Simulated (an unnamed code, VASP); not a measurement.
Two plane-wave programs on NbGaSe3

```
CELL_PARAMETERS angstrom
5.25353 0.00000 0.00000
-2.62676 4.54969 0.00000
0.00000 0.00000 5.34823
ATOMIC_POSITIONS crystal
Nb 0.00000 0.00000 0.50000
Ga 0.00000 0.00000 0.00000
Se 0.50000 0.00000 0.00000
Se 0.00000 0.50000 0.00000
Se 0.50000 0.50000 0.00000
```

Alike in both runs: task single point; functional PBE; k mesh 6 × 6 × 4; occupations gaussian, width 0.1 eV; collinear spin.

|  | VASP | unnamed code |
| --- | --- | --- |
| version | VASP 6.6.1 | unnamed code |
| potentials or method | VASP PAW PBE potentials, release 64 (Nb_sv, Ga_d, Se) | scalar-relativistic, plane waves, PAW |
| plane-wave cutoff (eV) | 520 | 420 |
| valence electrons in the cell | 44 | 74 |

```csv
,VASP,unnamed code,unnamed code less VASP
gap on the k mesh at the Fermi level (eV),none,none,-
pressure (GPa),10.2,10.1,-0.10
"traceless stress, the component that is largest in VASP (GPa)",-15.92,-15.85,+0.075
net moment per atom (μB),0.53,0.53,0.000
size of the moment on the site where the two differ most (μB),2.03,1.84,-0.183
```

Site moments also hang on the region over which each program counts them. A gap of «none» marks a metal or a gap that the smearing closes. VASP's potentials hold 44 valence electrons a cell and the unnamed code's 74, so a difference there can come from the potentials and not from the codes. The unnamed code's warnings: no starting moments.

Time and hardware:

- unnamed code: 13 s of wall time on 1 thread of an Intel Xeon 6975P-C (Granite Rapids), started by `dft run input.yaml --threads 1 --pin off --max-ram 2560MiB --backend cpu --events-out ev --progress --plain --runs-dir out`.

Each time is that of a single run on a host shared with other jobs, which can slow it. A run may also have computed things that aren't shown. The unnamed code was a development build.
